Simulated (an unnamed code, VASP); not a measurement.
**TlAgS2: VASP beside the unnamed code**

Contents of POSCAR:

```
TlAgS2
1.0
    4.1384416820      0.0000000000      0.0000000000
    0.0000000000      4.1384416820      0.0000000000
    0.0000000000      0.0000000000      6.0023381176
Ag S Tl
1 2 1
Direct
    0.0000000000      0.0000000000      0.0000000000
    0.0000000000      0.5000000000      0.2445828485
    0.5000000000      0.0000000000      0.7554171515
    0.5000000000      0.5000000000      0.5000000000
```

INCAR.step1

```
SYSTEM = TlAgS2
ALGO = Normal
EDIFF = 1E-4
ENCUT = 520
GGA = PE
ISMEAR = -1
LASPH = .TRUE.
LCHARG = .FALSE.
LREAL = .FALSE.
LWAVE = .TRUE.
NBANDS = 26
NELM = 60
PREC = Accurate
SIGMA = 0.02
```

The input INCAR.step2:

```
SYSTEM = TlAgS2
ALGO = Normal
EDIFF = 1E-7
ENCUT = 520
ISIF = 2
ISMEAR = -1
ISTART = 1
LASPH = .TRUE.
LCHARG = .TRUE.
LELF = .TRUE.
LMIXTAU = .TRUE.
LREAL = .FALSE.
LVHAR = .TRUE.
LWAVE = .FALSE.
METAGGA = R2SCAN
NBANDS = 26
NELM = 60
PREC = Accurate
SIGMA = 0.02
```

Contents of KPOINTS:

```
k-points
0
G
  6 6 4
  0 0 0
```

Input for the unnamed code:

```yaml
crystal:
  lattice:
    - [4.138441682, 0.0, 0.0]
    - [0.0, 4.138441682, 0.0]
    - [0.0, 0.0, 6.0023381176]
  atoms:
    - { symbol: Ag, position: [0.0, 0.0, 0.0] }
    - { symbol: S, position: [0.0, 0.5, 0.2445828485] }
    - { symbol: Tl, position: [0.5, 0.5, 0.5] }
    - { symbol: S, position: [0.5, 0.0, 0.7554171515] }
kpoints:
  mp_grid: { grid: [6, 6, 4] }
hamiltonian:
  xc: r2scan
scf:
  occupations: { method: fermi_dirac, width: 0.02 }
  n_extra_bands: 5
output:
  forces: true
  stress: true
  eigenvalues: true
```

Alike in both runs: task single point; functional r2SCAN; k mesh 6 × 6 × 4; occupations fermi-dirac, width 0.02 eV; no spin polarisation.

```csv
,VASP,unnamed code
version,VASP 6.6.1,unnamed code
potentials or method,"VASP PAW PBE potentials, release 64 (Ag, S, Tl_d)","plane waves, PAW"
plane-wave cutoff (eV),520,500
valence electrons in the cell,36,44
```

```csv
,VASP,unnamed code,unnamed code less VASP
pressure (GPa),-0.1,0.0,+0.11
rms of the force components (eV/Å),0.006,0.001,-0.0047
```

VASP's potentials were made for PBE, not for r2SCAN. VASP's potentials hold 36 valence electrons a cell and the unnamed code's 44, so a difference there can come from the potentials and not from the codes.

Neither program's run includes spin-orbit coupling.

Run times:

|  | VASP | unnamed code |
| --- | --- | --- |
| wall time | not given | 11 s |
| run on | 1 core | 2 threads |
| processor | Intel Xeon 8259CL | Arm Neoverse V1 |
| launch command | `mpirun -np 1 vasp_std > vasp.out` | `dft run input.yaml --threads 2 --pin off --max-ram 2764MiB --backend cpu --events-out ev --progress --plain --runs-dir out` |

Each run was timed once on a host shared with other jobs, which can slow it. A run may also have computed things that aren't shown. The unnamed code was a development build.
